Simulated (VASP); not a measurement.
Input of a VASP 6.6.1 run:

File INCAR:

```
SYSTEM = Ta3H
PREC = Accurate
ENCUT = 520
EDIFF = 1E-7
ISMEAR = 0
SIGMA = 0.1
LREAL = .False.
LASPH = .True.
NELM = 80
ALGO = Normal
ISIF = 2
LWAVE = .False.
LCHARG = .False.
LDIPOL = .True.
IDIPOL = 3
DIPOL = 0.5 0.5 0.337
GGA = CA
NBANDS = 44
```

File KPOINTS:

```
Automatic mesh
0
Gamma
  6 6 1
  0 0 0
```

The input POSCAR:

```
Ta3H
1.0
    4.6002247492      0.0000000000      0.0000000000
   -2.3001123746      3.9839114959      0.0000000000
    0.0000000000      0.0000000000     22.4017722044
Ta H
6 2
Direct
    0.6666666667      0.3333333333      0.1785573018
    0.3333333333      0.6666666667      0.2204743848
    0.0000000000      0.0000000000      0.2623914678
    0.6666666667      0.3333333333      0.3016814391
    0.3333333333      0.6666666667      0.3385386112
    0.0000000000      0.0000000000      0.3750494438
    0.2626846112      0.6666666667      0.5089674201
    0.4039820555      0.6666666667      0.5089674201
```

Potentials or basis: VASP PAW LDA potentials, release 64 (Ta_pv, H).

Run with:

```sh
$ cat potpaw_LDA.64/Ta_pv/POTCAR potpaw_LDA.64/H/POTCAR > POTCAR
$ mpirun -np 1 vasp_std > vasp.out
```

**Question.** Predict the band gap on the k mesh.

**Answer.** 0.06 eV (least direct gap 0.11 eV).

**Question.** Estimate the largest force.

**Answer.** 5.613 eV/Å.

Forces in eV/Å, atoms in the order of the input:
```
Ta   0.000  0.001  2.061
Ta   0.000  0.000 -0.256
Ta   0.000 -0.001 -2.017
Ta   0.000  0.001  0.061
Ta   0.000  0.003  0.038
Ta   0.000  0.003  0.098
H   -5.613 -0.004  0.007
H    5.613 -0.004  0.007
```

Caveat: the smearing spreads over this small gap; spin-orbit coupling is left out, which moves the levels of the heavy elements.

The LDA single point behind this (8 atoms in its input) took 6.9 min (wall time) on one MPI rank of Intel Xeon 6975P-C (Granite Rapids). The host was shared with other jobs.
